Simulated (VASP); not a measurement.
## Ni: single point with r2SCAN

Crystal: Ni.

```
Ni
1.0
     0.00000    1.76598    1.76598
     1.76598    0.00000    1.76598
     3.53196    3.53196    0.00000
Ni
2
Direct
  0.00000 0.00000 0.00000
  0.00000 0.00000 0.50000
```

```yaml
Program: VASP 6.6.1
Task: single point
Functional: r2SCAN
Potentials_or_basis: VASP PAW PBE potentials, release 64 (Ni)
Cutoff: 520 eV
k_mesh: 12 × 12 × 6
Occupations: fermi-dirac, width 0.05 eV
Spin: collinear spin, ferromagnetic start
Starting_moments: "[0.2, 0.2] μB"
Dipole_correction: no
Further_INCAR_settings: ALGO = Normal; EDIFF = 1e-06; NBANDS = 21
```

The pressure is -8.7 GPa, the net moment is 1.46 μB per cell and the site moments are Ni +0.76 μB. The valence electrons inside the program's atomic spheres are Ni 9.32.

Levels at points of the mesh, in eV from the Fermi level:
Spin up:
| k point | band 9 | band 10 | band 11 | band 12 | band 13 | band 14 |
| --- | --- | --- | --- | --- | --- | --- |
| (0.00, 0.00, 0.00) | -1.64 | -1.07 | -1.07 | -0.37 | 5.55 | 22.89 |
| (0.50, 0.00, 0.00) | -1.01 | -0.95 | -0.37 | 2.48 | 5.55 | 9.24 |
| (0.00, 0.00, 0.50) | -1.61 | -1.61 | -1.61 | -1.61 | 14.68 | 14.68 |
| (0.50, 0.00, 0.50) | -1.03 | -1.03 | 2.04 | 2.04 | 8.53 | 8.53 |
Spin down:
```tsv
k point	band 6	band 7	band 8	band 9	band 10	band 11	band 12	band 13
(0.00, 0.00, 0.00)	-1.56	-1.56	-0.89	-0.89	-0.61	0.19	0.19	6.25
(0.50, 0.00, 0.00)	-0.61	-0.16	0.19	0.19	0.56	0.56	2.21	6.25
(0.00, 0.00, 0.50)	-1.54	-1.54	-1.54	-0.59	-0.59	-0.59	-0.59	14.90
(0.50, 0.00, 0.50)	-1.82	-1.04	-1.04	0.28	0.28	2.58	2.58	8.84
```

Run time: 2.9 min on 1 thread of Intel(R) Xeon(R) 6975P-C (Granite Rapids), on a shared host, peak memory 0.2 GiB.

Caveat: the cell stands under tension; the PAW data sets were made with another functional, which shifts forces and pressure a little.
